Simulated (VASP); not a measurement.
# BaZrO3 (Pm-3m) in VASP: single point with PBE

Aim: the single point of BaZrO3 with PBE.

Program: VASP 6.6.1. These are calculated values, not measurements. Logs are shortened: lines on timing, memory, paths and dates and some standing lists are left out, and cuts for length are marked.

## Step 1: The cell of the first run

Symmetry: Pm-3m, No. 221, cubic system. The conventional cell has a = 4.227 Å, b = 4.227 Å, c = 4.227 Å, α = 90.00°, β = 90.00°, γ = 90.00°. Ba (site symmetry m-3m) has 12 O at 2.99 Å and 8 Zr at 3.66 Å within 3.9 Å. Within 2.8 Å of Zr (site symmetry m-3m) lie 6 O at 2.11 Å. O (site symmetry 4/mmm) has 2 Zr at 2.11 Å within 2.8 Å.

## Step 2: Single point, PBE

File INCAR:

```
ALGO = Normal
EDIFF = 1E-6
ENCUT = 600
GGA = PE
GGA_COMPAT = False
ISIF = 2
ISMEAR = 0
LASPH = True
LCHARG = True
LELF = True
LREAL = False
LVHAR = True
LWAVE = False
NBANDS = 28
NELM = 120
PREC = Accurate
SIGMA = 0.02
```

File KPOINTS:

```
k-points
0
Gamma
  6 6 6
```

File POSCAR:

```
BaZrO3
1.0
    4.2272125858      0.0000000000      0.0000000000
    0.0000000000      4.2272125858      0.0000000000
    0.0000000000      0.0000000000      4.2272125858
Ba Zr O
1 1 3
Direct
    0.0000000000      0.0000000000      0.0000000000
    0.5000000000      0.5000000000      0.5000000000
    0.5000000000      0.5000000000      0.0000000000
    0.0000000000      0.5000000000      0.5000000000
    0.5000000000      0.0000000000      0.5000000000
```

Potentials or basis: VASP PAW PBE potentials, release 64 (Ba_sv, Zr_sv, O).

On the command line:

```console
cat potpaw_PBE.64/Ba_sv/POTCAR potpaw_PBE.64/Zr_sv/POTCAR potpaw_PBE.64/O/POTCAR > POTCAR
mpirun -np 1 vasp_std > vasp.out
```

OUTCAR:

```text
EDIFF = 1E-6
   ENCUT = 600
   GGA = PE
   ISIF = 2
   ISMEAR = 0
   LASPH = True
   LREAL = False
   NELM = 120
   PREC = Accurate

 ion  position               nearest neighbor table
   1  0.000  0.000  0.000-   3 2.99   4 2.99   5 2.99   4 2.99   5 2.99   3 2.99   4 2.99   4 2.99
                             3 2.99   5 2.99   5 2.99   3 2.99   2 3.66   2 3.66   2 3.66   2 3.66
   2  0.500  0.500  0.500-   3 2.11   4 2.11   5 2.11   3 2.11   5 2.11   4 2.11   1 3.66   1 3.66
                             1 3.66   1 3.66   1 3.66   1 3.66   1 3.66   1 3.66
   3  0.500  0.500  0.000-   2 2.11   2 2.11   1 2.99   1 2.99   1 2.99   1 2.99
   4  0.000  0.500  0.500-   2 2.11   2 2.11   1 2.99   1 2.99   1 2.99   1 2.99
   5  0.500  0.000  0.500-   2 2.11   2 2.11   1 2.99   1 2.99   1 2.99   1 2.99

  LATTYP: Found a simple cubic cell.
 ALAT       =     4.2272125858

  Lattice vectors:

 A1 = (   4.2272125858,   0.0000000000,   0.0000000000)
 A2 = (   0.0000000000,   4.2272125858,   0.0000000000)
 A3 = (   0.0000000000,   0.0000000000,   4.2272125858)

Analysis of symmetry for initial positions (statically):
=====================================================================
 Subroutine PRICEL returns:
 Original cell was already a primitive cell.

 Routine SETGRP: Setting up the symmetry group for a
 simple cubic supercell.

 Subroutine GETGRP returns: Found 48 space group operations
 (whereof 48 operations were pure point group operations)
 out of a pool of 48 trial point group operations.

The static configuration has the point symmetry O_h .

Analysis of symmetry for dynamics (positions and initial velocities):
=====================================================================
 Subroutine PRICEL returns:
 Original cell was already a primitive cell.

 Routine SETGRP: Setting up the symmetry group for a
 simple cubic supercell.

 Subroutine GETGRP returns: Found 48 space group operations
 (whereof 48 operations were pure point group operations)
 out of a pool of 48 trial point group operations.

The dynamic configuration has the point symmetry O_h .

 Subroutine INISYM returns: Found 48 space group operations
 (whereof 48 operations are pure point group operations),
 and found     1 'primitive' translations

----------------------------------------------------------------------------------------

                                     Primitive cell

  volume of cell :      75.5374

  direct lattice vectors                    reciprocal lattice vectors
     4.227212586  0.000000000  0.000000000     0.236562505  0.000000000  0.000000000
     0.000000000  4.227212586  0.000000000     0.000000000  0.236562505  0.000000000
     0.000000000  0.000000000  4.227212586     0.000000000  0.000000000  0.236562505

  length of vectors
     4.227212586  4.227212586  4.227212586     0.236562505  0.236562505  0.236562505

  position of ions in fractional coordinates (direct lattice)
     0.000000000  0.000000000  0.000000000
     0.500000000  0.500000000  0.500000000
     0.500000000  0.500000000  0.000000000
     0.000000000  0.500000000  0.500000000
     0.500000000  0.000000000  0.500000000

  ion indices of the primitive-cell ions
   primitive index   ion index
                 1           1
                 2           2
                 3           3
                 4           4
                 5           5

----------------------------------------------------------------------------------------

 KPOINTS: k-points

Automatic generation of k-mesh.
 Grid dimensions read from file:
 generate k-points for:    6    6    6

 Generating k-lattice:

  Cartesian coordinates                     Fractional coordinates (reciprocal lattice)
     0.039427084  0.000000000  0.000000000     0.166666667  0.000000000  0.000000000
     0.000000000  0.039427084  0.000000000     0.000000000  0.166666667  0.000000000
     0.000000000  0.000000000  0.039427084     0.000000000  0.000000000  0.166666667

  Length of vectors
     0.039427084  0.039427084  0.039427084

  Shift w.r.t. Gamma in fractional coordinates (k-lattice)
     0.000000000  0.000000000  0.000000000

 Subroutine IBZKPT returns following result:
 ===========================================

 Found     20 irreducible k-points:

 Following reciprocal coordinates:
            Coordinates               Weight
  0.000000  0.000000  0.000000      1.000000
  0.166667  0.000000  0.000000      6.000000
  0.333333  0.000000  0.000000      6.000000
  0.500000  0.000000  0.000000      3.000000
  0.166667  0.166667  0.000000     12.000000
  0.333333  0.166667  0.000000     24.000000
[... 12 lines left out ...]
  0.500000  0.500000  0.333333      6.000000
  0.500000  0.500000  0.500000      1.000000
   k-points           NKPTS =     20   k-points in BZ     NKDIM =     20   number of bands    NBANDS=     28
   number of dos      NEDOS =    301   number of ions     NIONS =      5
   total plane-waves  NPLWV =  46656
   dimension x,y,z NGX =    36 NGY =   36 NGZ =   36
   dimension x,y,z NGXF=    72 NGYF=   72 NGZF=   72
   ions per type =               1   1   3
   NGX,Y,Z   is equivalent  to a cutoff of  14.16, 14.16, 14.16 a.u.
   NGXF,Y,Z  is equivalent  to a cutoff of  28.32, 28.32, 28.32 a.u.
 SYSTEM =  unknown system
   PREC   = accura    normal or accurate (medium, high low for compatibility)
   ISTART =      0    job   : 0-new  1-cont  2-samecut
   ICHARG =      2    charge: 1-file 2-atom 10-const
   ISPIN  =      1    spin polarized calculation?
   LNONCOLLINEAR =      F non collinear calculations
   LSORBIT =      F    spin-orbit coupling
   LASPH  =      T    aspherical Exc in radial PAW
   ENCUT  =  600.0 eV  44.10 Ry    6.64 a.u.   8.44  8.44  8.44*2*pi/ulx,y,z
   NELM   =    120;   NELMIN=  2; NELMDL= -5     # of ELM steps
   EDIFF  = 0.1E-05   stopping-criterion for ELM
   LREAL  =      F    real-space projection
   EDIFFG = 0.1E-04   stopping-criterion for IOM
   NSW    =      0    number of steps for IOM
   IBRION =     -1    ionic relax: 0-MD 1-quasi-New 2-CG
   NFREE  =      0    steps in history (QN), initial steepest desc. (CG)
   ISIF   =      2    stress and relaxation
   ISYM   =      2    0-nonsym 1-usesym 2-fastsym
   POTIM  = 0.5000    time-step for ionic-motion
   TEBEG  =    0.0;   TEEND  =   0.0 temperature during run
   PSTRESS=    0.0 pullay stress
   NELECT =      40.0000    total number of electrons
   NUPDOWN=      -1.0000    fix difference up-down
   EMIN   =  10.00;   EMAX   =-10.00  energy-range for DOS
   EFERMI =   0.00;   METHOD = LEGACY
   ISMEAR =     0;   SIGMA  =   0.02  broadening in eV -4-tet -1-fermi 0-gaus
   EFERMI_NEDOS =   21; number of points for ismear=-14 and -15
   IALGO  =     38    algorithm
   IMIX   =      4    mixing-type and parameters
     AMIX     =   0.40;   BMIX     =  1.00
     AMIX_MAG =   1.60;   BMIX_MAG =  1.00
  volume/ion in A,a.u.               =      15.11       101.95
  Fermi-wavevector in a.u.,A,eV,Ry     =   1.324466  2.502877 23.867470  1.754210
  Thomas-Fermi vector in A             =   2.453998
   LORBIT       =      0    0 simple, 1 ext, 2 COOP (PROOUT), +10 PAW based schemes
   GGA     = PE    functional components
   LHFCALC =     F    Hartree Fock is set to
   AEXX    =    0.0000 exact exchange contribution
   IVDW    =     0    specifies the selected vdW correction
   LEPSILON=     F    determine dielectric tensor
   LRPA    =     F    only Hartree local field effects (RPA)
 non-spin polarized calculation
 Gauss-broadening in eV      SIGMA  =   0.02
  energy-cutoff  :      600.00
  volume of cell :       75.54
 maximum number of plane-waves:      2560
 NGX is ok and might be reduce to    36
   NGX = 17   NGY = 17   NGZ = 17

 number of electron      40.0000022 magnetization

 Free energy of the ion-electron system (eV)
  ---------------------------------------------------
  ext. energy  EPLUGINS =         0.00000000
  ---------------------------------------------------
  free energy    TOTEN  =       -41.73101573 eV

  energy without entropy =      -41.73101573  energy(sigma->0) =      -41.73101573

 E-fermi :   3.7982     XC(G=0): -10.6424

 val. band max:        3.6073427984   @ k =   0.5000   0.5000   0.5000
 cond. band min:       6.7405373949   @ k =   0.0000   0.0000   0.0000
 fundamental gap:      3.1331945965
 Fermi energy:         3.7981963877

 k-point     1 :       0.0000    0.0000    0.0000
  band No.  band energies     occupation
      1     -43.5717      2.00000
      2     -21.7869      2.00000
      3     -21.6991      2.00000
      4     -21.6991      2.00000
      5     -21.6991      2.00000
      6     -12.7192      2.00000
[... 20 lines left out ...]
     27      10.7869      0.00000
     28      10.7869      0.00000

 k-point     2 :       0.1667    0.0000    0.0000
  band No.  band energies     occupation
      1     -43.5710      2.00000
      2     -21.8704      2.00000
      3     -21.6976      2.00000
      4     -21.6976      2.00000
      5     -21.6585      2.00000
      6     -12.7189      2.00000
[... 20 lines left out ...]
     27      10.7874      0.00000
     28      11.6178      0.00000

 k-point     3 :       0.3333    0.0000    0.0000
  band No.  band energies     occupation
      1     -43.5696      2.00000
      2     -21.9937      2.00000
      3     -21.6946      2.00000
      4     -21.6946      2.00000
      5     -21.6170      2.00000
      6     -12.8078      2.00000
[... 20 lines left out ...]
     27      11.0938      0.00000
     28      11.1894      0.00000

 k-point     4 :       0.5000    0.0000    0.0000
  band No.  band energies     occupation
      1     -43.5688      2.00000
      2     -22.0490      2.00000
      3     -21.6931      2.00000
      4     -21.6931      2.00000
      5     -21.6006      2.00000
      6     -12.8605      2.00000
[... 20 lines left out ...]
     27      10.8156      0.00000
     28      11.9599      0.00000

 k-point     5 :       0.1667    0.1667    0.0000
  band No.  band energies     occupation
      1     -43.5703      2.00000
      2     -21.8873      2.00000
      3     -21.7544      2.00000
      4     -21.6961      2.00000
      5     -21.6282      2.00000
      6     -12.6690      2.00000
[... 20 lines left out ...]
     27      11.2163      0.00000
     28      11.5805      0.00000

 k-point     6 :       0.3333    0.1667    0.0000
  band No.  band energies     occupation
      1     -43.5689      2.00000
      2     -21.9720      2.00000
      3     -21.7624      2.00000
      4     -21.6932      2.00000
      5     -21.6182      2.00000
      6     -12.7013      2.00000
[... 339 lines left out ...]
      5     -21.6650      2.00000
      6     -11.9847      2.00000
[... 20 lines left out ...]
     27      11.7555      0.00000
     28      11.7555      0.00000

 k-point    18 :       0.5000    0.3333    0.3333
  band No.  band energies     occupation
      1     -43.5646      2.00000
      2     -21.9203      2.00000
      3     -21.8553      2.00000
      4     -21.8537      2.00000
      5     -21.6773      2.00000
      6     -11.9276      2.00000
[... 20 lines left out ...]
     27      11.7146      0.00000
     28      12.3849      0.00000

 k-point    19 :       0.5000    0.5000    0.3333
  band No.  band energies     occupation
      1     -43.5639      2.00000
      2     -21.9070      2.00000
      3     -21.9070      2.00000
      4     -21.8526      2.00000
      5     -21.6810      2.00000
      6     -11.8369      2.00000
[... 20 lines left out ...]
     27      11.9691      0.00000
     28      12.7003      0.00000

 k-point    20 :       0.5000    0.5000    0.5000
  band No.  band energies     occupation
      1     -43.5632      2.00000
      2     -21.9050      2.00000
      3     -21.9050      2.00000
      4     -21.9050      2.00000
      5     -21.6729      2.00000
      6     -11.5784      2.00000
[... 20 lines left out ...]
     27      12.5844      0.00000
     28      12.5844      0.00000

------------------------ aborting loop because EDIFF is reached ----------------------------------------

  FORCE on cell =-STRESS in cart. coord.  units (eV):
  Direction    XX          YY          ZZ          XY          YZ          ZX
  --------------------------------------------------------------------------------------
  -------------------------------------------------------------------------------------
  Total        0.3711339      0.3711339      0.3711339     -0.0000000     -0.0000000      0.0000000
  in kB        7.8718890      7.8718890      7.8718890     -0.0000000     -0.0000000      0.0000000
  external PRESSURE =       7.8718890 kB  Pullay stress =       0.0000000 kB

 VOLUME and BASIS-vectors are now :
 -----------------------------------------------------------------------------
  energy-cutoff  :      600.00
  volume of cell :       75.54
      direct lattice vectors                 reciprocal lattice vectors
     4.227212586  0.000000000  0.000000000     0.236562505  0.000000000  0.000000000
     0.000000000  4.227212586  0.000000000     0.000000000  0.236562505  0.000000000
     0.000000000  0.000000000  4.227212586     0.000000000  0.000000000  0.236562505

 POSITION                                       TOTAL-FORCE (eV/Angst)
 -----------------------------------------------------------------------------------
      0.00000      0.00000      0.00000         0.000000      0.000000      0.000000
      2.11361      2.11361      2.11361         0.000000      0.000000      0.000000
      2.11361      2.11361      0.00000         0.000000      0.000000      0.000000
      0.00000      2.11361      2.11361         0.000000      0.000000      0.000000
      2.11361      0.00000      2.11361         0.000000      0.000000      0.000000
 -----------------------------------------------------------------------------------
    total drift:                                0.000000      0.000000      0.000000

  FREE ENERGIE OF THE ION-ELECTRON SYSTEM (eV)
  ---------------------------------------------------
  free  energy   TOTEN  =       -41.7310157299 eV

  energy  without entropy=      -41.7310157299  energy(sigma->0) =      -41.73101573
```

It took 36 s on 1 thread of Intel Xeon Platinum 8375C at 2.90GHz (Ice Lake), shared host; peak memory 0.23 GiB.

Results:

| Quantity | Value |
| --- | --- |
| Free energy | -41.7310 eV |
| Pressure | 0.8 GPa |
| Band gap on the k mesh | 3.13 eV (least direct gap 3.38 eV) |

Caveat: spin-orbit coupling is left out, which moves the levels of the heavy elements. A k mesh can miss the band edges.
